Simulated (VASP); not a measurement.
A run of VASP 6.6.1 is set up as follows.

The input INCAR:

```
  ALGO = Normal
  EDIFF = 1E-6
  ENCUT = 600
  GGA = PE
  GGA_COMPAT = False
  ISIF = 2
  ISMEAR = 0
  LASPH = True
  LCHARG = False
  LREAL = False
  LWAVE = False
  NBANDS = 19
  NELM = 120
  PREC = Accurate
  SIGMA = 0.1
```

The input KPOINTS:

```
k-points
0
Gamma
  6 6 4
```

Contents of POSCAR:

```
P2C3
1.0
    2.8889925581      0.0000000000      0.0000000000
   -1.4444962791      2.5019409467      0.0000000000
    0.0000000000      0.0000000000      6.5772733277
P C
2 3
Direct
    0.3333333333      0.6666666667      0.2146545627
    0.6666666667      0.3333333333      0.7853454373
    0.3333333333      0.6666666667      0.6756924169
    0.6666666667      0.3333333333      0.3243075831
    0.0000000000      0.0000000000      0.0000000000
```

Potentials or basis: VASP PAW PBE potentials, release 64 (P, C).

Run with:

```bash
$ cat potpaw_PBE.64/P/POTCAR potpaw_PBE.64/C/POTCAR > POTCAR
$ mpirun -np 1 vasp_std > vasp.out
```

(1) Estimate the largest force.

(2) Estimate the pressure.

Answers

(1) 0.025 eV/Å.

(2) -0.4 GPa.

Caveat: the k points lie up to 0.42 Å⁻¹ apart, too coarse for converged energies and pressures of a metal.

Time and hardware: the PBE single point behind this (5 atoms in its input) took 18 s of wall time on one MPI rank of Intel Xeon 8259CL. The host was shared, so the time is rough.
